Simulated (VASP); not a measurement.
# Be2Hg (I4_1/amd) in VASP: single point with PBE

Aim: the single point of Be2Hg with PBE.

Program: VASP 6.6.1. These are calculated values, not measurements. Logs are shortened: lines on timing, memory, paths and dates and some standing lists are left out, and cuts for length are marked.

### 1 The cell of the first run

The structure is tetragonal, space group I4_1/amd (No. 141). The conventional cell has a = 3.797 Å, b = 3.797 Å, c = 15.618 Å, α = 90.00°, β = 90.00°, γ = 90.00°. Be (site symmetry 2mm) has 2 Be at 2.12 Å and 3 Hg at 2.41 to 2.42 Å within 2.8 Å. Hg (site symmetry -4m2) has 6 Be at 2.41 to 2.42 Å within 3.2 Å.

### 2 Single point, PBE

INCAR reads:

```
SYSTEM = Be2Hg
PREC = Accurate
ENCUT = 520
EDIFF = 1E-7
ISMEAR = 0
SIGMA = 0.1
LREAL = .False.
LASPH = .True.
NELM = 100
ALGO = Fast
ISIF = 2
LWAVE = .False.
LCHARG = .False.
GGA = PE
NBANDS = 25
```

KPOINTS reads:

```
Automatic mesh
0
Gamma
  14 14 14
  0 0 0
```

POSCAR reads:

```
Be2Hg
1.0
   -1.8985609706      1.8985609706      7.8091829844
    1.8985609706     -1.8985609706      7.8091829844
    1.8985609706      1.8985609706     -7.8091829844
Be Hg
4 2
Direct
    0.1552643614      0.1552643614      0.0000000000
    0.9052643614      0.4052643614      0.5000000000
    0.5947356386      0.0947356386      0.5000000000
    0.8447356386      0.8447356386      0.0000000000
    0.0000000000      0.0000000000      0.0000000000
    0.7500000000      0.2500000000      0.5000000000
```

Potentials or basis: VASP PAW PBE potentials, release 64 (Be, Hg).

Started as:

```sh
$ cat potpaw_PBE.64/Be/POTCAR potpaw_PBE.64/Hg/POTCAR > POTCAR
$ mpirun -np 1 vasp_std > vasp.out
```

OUTCAR:

```text
SYSTEM = Be2Hg
   PREC = Accurate
   ENCUT = 520
   EDIFF = 1E-7
   ISMEAR = 0
   LREAL = .False.
   LASPH = .True.
   NELM = 100
   ISIF = 2
   GGA = PE

 ion  position               nearest neighbor table
   1  0.155  0.155  0.000-   3 2.12   3 2.12   6 2.41   6 2.41   5 2.42
   2  0.905  0.405  0.500-   4 2.12   4 2.12   5 2.41   5 2.41   6 2.42
   3  0.595  0.095  0.500-   1 2.12   1 2.12   5 2.41   5 2.41   6 2.42
   4  0.845  0.845  0.000-   2 2.12   2 2.12   6 2.41   6 2.41   5 2.42
   5  0.000  0.000  0.000-   3 2.41   2 2.41   3 2.41   2 2.41   1 2.42   4 2.42
   6  0.750  0.250  0.500-   4 2.41   1 2.41   4 2.41   1 2.41   2 2.42   3 2.42

  LATTYP: Found a body centered tetragonal cell.
 ALAT       =     3.7971219412
 C/A-ratio  =     4.1132115878

  Lattice vectors:

 A1 = (  -1.8985609706,   1.8985609706,   7.8091829844)
 A2 = (   1.8985609706,  -1.8985609706,   7.8091829844)
 A3 = (   1.8985609706,   1.8985609706,  -7.8091829844)

Analysis of symmetry for initial positions (statically):
=====================================================================
 Subroutine PRICEL returns:
 Original cell was already a primitive cell.

 Routine SETGRP: Setting up the symmetry group for a
 body centered tetragonal supercell.

 Subroutine GETGRP returns: Found 16 space group operations
 (whereof  8 operations were pure point group operations)
 out of a pool of 16 trial point group operations.

The static configuration has the point symmetry D_2d.
 The point group associated with its full space group is D_4h.

Analysis of symmetry for dynamics (positions and initial velocities):
=====================================================================
 Subroutine PRICEL returns:
 Original cell was already a primitive cell.

 Routine SETGRP: Setting up the symmetry group for a
 body centered tetragonal supercell.

 Subroutine GETGRP returns: Found 16 space group operations
 (whereof  8 operations were pure point group operations)
 out of a pool of 16 trial point group operations.

The dynamic configuration has the point symmetry D_2d.
 The point group associated with its full space group is D_4h.

 Subroutine INISYM returns: Found 16 space group operations
 (whereof  8 operations are pure point group operations),
 and found     1 'primitive' translations

----------------------------------------------------------------------------------------

                                     Primitive cell

  volume of cell :     112.5939

  direct lattice vectors                    reciprocal lattice vectors
    -1.898560971  1.898560971  7.809182984     0.000000000  0.263357357  0.064027185
     1.898560971 -1.898560971  7.809182984     0.263357357  0.000000000  0.064027185
     1.898560971  1.898560971 -7.809182984     0.263357357  0.263357357  0.000000000

  length of vectors
     8.257869362  8.257869362  8.257869362     0.271028740  0.271028740  0.372443547

  position of ions in fractional coordinates (direct lattice)
     0.155264361  0.155264361  0.000000000
     0.905264361  0.405264361  0.500000000
     0.594735639  0.094735639  0.500000000
     0.844735639  0.844735639  0.000000000
     0.000000000  0.000000000  0.000000000
     0.750000000  0.250000000  0.500000000

  ion indices of the primitive-cell ions
   primitive index   ion index
                 1           1
                 2           2
                 3           3
                 4           4
                 5           5
                 6           6

----------------------------------------------------------------------------------------

 KPOINTS: Automatic mesh

Automatic generation of k-mesh.
 Grid dimensions read from file:
 generate k-points for:   14   14   14

 Generating k-lattice:

  Cartesian coordinates                     Fractional coordinates (reciprocal lattice)
     0.000000000  0.018811240  0.004573370     0.071428571  0.000000000  0.000000000
     0.018811240  0.000000000  0.004573370     0.000000000  0.071428571  0.000000000
     0.018811240  0.018811240  0.000000000     0.000000000  0.000000000  0.071428571

  Length of vectors
     0.019359196  0.019359196  0.026603110

  Shift w.r.t. Gamma in fractional coordinates (k-lattice)
     0.000000000  0.000000000  0.000000000

 Subroutine IBZKPT returns following result:
 ===========================================

 Found    244 irreducible k-points:

 Following reciprocal coordinates:
            Coordinates               Weight
  0.000000  0.000000  0.000000      1.000000
  0.071429  0.000000  0.000000      8.000000
  0.142857 -0.000000  0.000000      8.000000
  0.214286  0.000000  0.000000      8.000000
  0.285714 -0.000000  0.000000      8.000000
  0.357143  0.000000 -0.000000      8.000000
[... 16 lines left out ...]
  0.214286  0.142857 -0.000000     16.000000
  0.285714  0.142857 -0.000000     16.000000
 [... further k-points ...]
   k-points           NKPTS =    244   k-points in BZ     NKDIM =    244   number of bands    NBANDS=     25
   number of dos      NEDOS =    301   number of ions     NIONS =      6
   total plane-waves  NPLWV = 262144
   dimension x,y,z NGX =    64 NGY =   64 NGZ =   64
   dimension x,y,z NGXF=   128 NGYF=  128 NGZF=  128
   ions per type =               4   2
   NGX,Y,Z   is equivalent  to a cutoff of  12.88, 12.88, 12.88 a.u.
   NGXF,Y,Z  is equivalent  to a cutoff of  25.77, 25.77, 25.77 a.u.
 SYSTEM =  Be2Hg
   PREC   = accura    normal or accurate (medium, high low for compatibility)
   ISTART =      0    job   : 0-new  1-cont  2-samecut
   ICHARG =      2    charge: 1-file 2-atom 10-const
   ISPIN  =      1    spin polarized calculation?
   LNONCOLLINEAR =      F non collinear calculations
   LSORBIT =      F    spin-orbit coupling
   LASPH  =      T    aspherical Exc in radial PAW
   ENCUT  =  520.0 eV  38.22 Ry    6.18 a.u.  15.35 15.35 15.35*2*pi/ulx,y,z
   NELM   =    100;   NELMIN=  2; NELMDL= -5     # of ELM steps
   EDIFF  = 0.1E-06   stopping-criterion for ELM
   LREAL  =      F    real-space projection
   EDIFFG = 0.1E-05   stopping-criterion for IOM
   NSW    =      0    number of steps for IOM
   IBRION =     -1    ionic relax: 0-MD 1-quasi-New 2-CG
   NFREE  =      0    steps in history (QN), initial steepest desc. (CG)
   ISIF   =      2    stress and relaxation
   ISYM   =      2    0-nonsym 1-usesym 2-fastsym
   POTIM  = 0.5000    time-step for ionic-motion
   TEBEG  =    0.0;   TEEND  =   0.0 temperature during run
   PSTRESS=    0.0 pullay stress
   NELECT =      32.0000    total number of electrons
   NUPDOWN=      -1.0000    fix difference up-down
   EMIN   =  10.00;   EMAX   =-10.00  energy-range for DOS
   EFERMI =   0.00;   METHOD = LEGACY
   ISMEAR =     0;   SIGMA  =   0.10  broadening in eV -4-tet -1-fermi 0-gaus
   EFERMI_NEDOS =   21; number of points for ismear=-14 and -15
   IALGO  =     68    algorithm
   IMIX   =      4    mixing-type and parameters
     AMIX     =   0.40;   BMIX     =  1.00
     AMIX_MAG =   1.60;   BMIX_MAG =  1.00
  volume/ion in A,a.u.               =      18.77       126.64
  Fermi-wavevector in a.u.,A,eV,Ry     =   1.076349  2.034005 15.762730  1.158528
  Thomas-Fermi vector in A             =   2.212231
   LORBIT       =      0    0 simple, 1 ext, 2 COOP (PROOUT), +10 PAW based schemes
   GGA     = PE    functional components
   LHFCALC =     F    Hartree Fock is set to
   AEXX    =    0.0000 exact exchange contribution
   IVDW    =     0    specifies the selected vdW correction
   LEPSILON=     F    determine dielectric tensor
   LRPA    =     F    only Hartree local field effects (RPA)
 non-spin polarized calculation
 RMM-DIIS sequential band-by-band and
 Gauss-broadening in eV      SIGMA  =   0.10
  energy-cutoff  :      520.00
  volume of cell :      112.59
 maximum number of plane-waves:      3062
 NGX is ok and might be reduce to    64

 number of electron      32.0000000 magnetization

 Free energy of the ion-electron system (eV)
  ---------------------------------------------------
  ext. energy  EPLUGINS =         0.00000000
  ---------------------------------------------------
  free energy    TOTEN  =       -10.75415505 eV

  energy without entropy =      -10.74211650  energy(sigma->0) =      -10.74813577

 E-fermi :   2.0084     XC(G=0):  -9.0564

 val. band max:        2.0043866420   @ k =  -0.4286   0.3571  -0.0000
 cond. band min:       2.0143046559   @ k =   0.5000   0.5000   0.5000
 fundamental gap:      0.0099180138
 Fermi energy:         2.0083682900

 k-point     1 :       0.0000    0.0000    0.0000
  band No.  band energies     occupation
      1      -6.9543      2.00000
      2      -5.9353      2.00000
      3      -5.8968      2.00000
      4      -5.8391      2.00000
      5      -5.8073      2.00000
      6      -5.8073      2.00000
[... 17 lines left out ...]
     24       8.8040      0.00000
     25       8.8138      0.00000

 k-point     2 :       0.0714    0.0000    0.0000
  band No.  band energies     occupation
      1      -6.9317      2.00000
      2      -5.9275      2.00000
      3      -5.8892      2.00000
      4      -5.8690      2.00000
      5      -5.8076      2.00000
      6      -5.7760      2.00000
[... 17 lines left out ...]
     24       8.7004      0.00000
     25       8.7540      0.00000

 k-point     3 :       0.1429   -0.0000    0.0000
  band No.  band energies     occupation
      1      -6.8691      2.00000
      2      -5.9379      2.00000
      3      -5.8955      2.00000
      4      -5.8642      2.00000
      5      -5.8080      2.00000
      6      -5.7337      2.00000
[... 17 lines left out ...]
     24       8.6693      0.00000
     25       8.7613      0.00000

 k-point     4 :       0.2143    0.0000    0.0000
  band No.  band energies     occupation
      1      -6.7807      2.00000
      2      -5.9966      2.00000
      3      -5.8820      2.00000
      4      -5.8453      2.00000
      5      -5.8081      2.00000
      6      -5.7528      2.00000
[... 17 lines left out ...]
     24       8.7110      0.00000
     25       9.3039      0.00000

 k-point     5 :       0.2857   -0.0000    0.0000
  band No.  band energies     occupation
      1      -6.6842      2.00000
      2      -6.0645      2.00000
      3      -5.8756      2.00000
      4      -5.8347      2.00000
      5      -5.8077      2.00000
      6      -5.7833      2.00000
[... 17 lines left out ...]
     24       8.9508      0.00000
     25       9.0093      0.00000

 k-point     6 :       0.3571    0.0000   -0.0000
  band No.  band energies     occupation
      1      -6.5966      2.00000
      2      -6.1285      2.00000
      3      -5.8786      2.00000
      4      -5.8355      2.00000
      5      -5.8067      2.00000
      6      -5.7912      2.00000
[... 17 lines left out ...]
     24       8.8551      0.00000
     25       9.1942      0.00000
[... 393 lines left out ...]
 k-point    21 :      -0.0714    0.0714    0.0000
  band No.  band energies     occupation
      1      -6.9156      2.00000
      2      -5.9160      2.00000
      3      -5.8869      2.00000
      4      -5.8808      2.00000
      5      -5.7997      2.00000
      6      -5.7596      2.00000
[... 17 lines left out ...]
     24       8.5695      0.00000
     25       8.8967      0.00000

 k-point    22 :       0.1429    0.1429    0.0000
  band No.  band energies     occupation
      1      -6.7729      2.00000
      2      -5.9944      2.00000
      3      -5.8724      2.00000
      4      -5.8538      2.00000
      5      -5.7607      2.00000
      6      -5.7353      2.00000
[... 17 lines left out ...]
     24       8.5799      0.00000
     25       9.4203      0.00000

 k-point    23 :       0.2143    0.1429   -0.0000
  band No.  band energies     occupation
      1      -6.6880      2.00000
      2      -6.0501      2.00000
      3      -5.8770      2.00000
      4      -5.8368      2.00000
      5      -5.7478      2.00000
      6      -5.7209      2.00000
[... 17 lines left out ...]
     24       8.7761      0.00000
     25       9.7537      0.00000

 k-point    24 :       0.2857    0.1429   -0.0000
  band No.  band energies     occupation
      1      -6.6000      2.00000
      2      -6.1117      2.00000
      3      -5.8804      2.00000
      4      -5.8377      2.00000
      5      -5.7547      2.00000
      6      -5.7265      2.00000
[... 17 lines left out ...]
     24       8.9771      0.00000
     25       9.4370      0.00000

 [... further k-points ...]

------------------------ aborting loop because EDIFF is reached ----------------------------------------

  FORCE on cell =-STRESS in cart. coord.  units (eV):
  Direction    XX          YY          ZZ          XY          YZ          ZX
  --------------------------------------------------------------------------------------
  -------------------------------------------------------------------------------------
  Total        0.0734530      0.0734530      0.1952210      0.0000000      0.0000000      0.0000000
  in kB        1.0452142      1.0452142      2.7779373      0.0000000      0.0000000      0.0000000
  external PRESSURE =       1.6227886 kB  Pullay stress =       0.0000000 kB

 VOLUME and BASIS-vectors are now :
 -----------------------------------------------------------------------------
  energy-cutoff  :      520.00
  volume of cell :      112.59
      direct lattice vectors                 reciprocal lattice vectors
    -1.898560971  1.898560971  7.809182984     0.000000000  0.263357357  0.064027185
     1.898560971 -1.898560971  7.809182984     0.263357357  0.000000000  0.064027185
     1.898560971  1.898560971 -7.809182984     0.263357357  0.263357357  0.000000000

 POSITION                                       TOTAL-FORCE (eV/Angst)
 -----------------------------------------------------------------------------------
      0.00000      0.00000      2.42498         0.000000     -0.000000      0.013350
      0.00000      1.89856      6.32957        -0.000000      0.000000      0.013350
      0.00000      1.89856      1.47962        -0.000000      0.000000     -0.013350
      0.00000      0.00000     13.19339         0.000000     -0.000000     -0.013350
      0.00000      0.00000      0.00000        -0.000000     -0.000000     -0.000000
      0.00000      1.89856      3.90459        -0.000000     -0.000000     -0.000000
 -----------------------------------------------------------------------------------
    total drift:                               -0.000000      0.000000     -0.000000

  FREE ENERGIE OF THE ION-ELECTRON SYSTEM (eV)
  ---------------------------------------------------
  free  energy   TOTEN  =       -10.7541550463 eV

  energy  without entropy=      -10.7421164978  energy(sigma->0) =      -10.74813577
```

It took 58 min on 1 thread of Oxide Virtual Turin-like, shared host; peak memory 0.96 GiB.

Results:

| Item | Value |
| --- | --- |
| Free energy | -10.7542 eV |
| Pressure | 0.2 GPa |
| Largest force | 0.013 eV/Å |
| Band gap on the k mesh | zero (bands 16 and 17 overlap by 1.40 eV) |

Forces on the atoms (eV/Å):
```
Be   0.000  0.000  0.013
Be   0.000  0.000  0.013
Be   0.000  0.000 -0.013
Be   0.000  0.000 -0.013
Hg   0.000  0.000  0.000
Hg   0.000  0.000  0.000
```

Stress tensor (GPa, compression positive):
```
0.10 0.00 0.00
0.00 0.10 0.00
0.00 0.00 0.28
```

Caveat: spin-orbit coupling is left out, which moves the levels of the heavy elements.
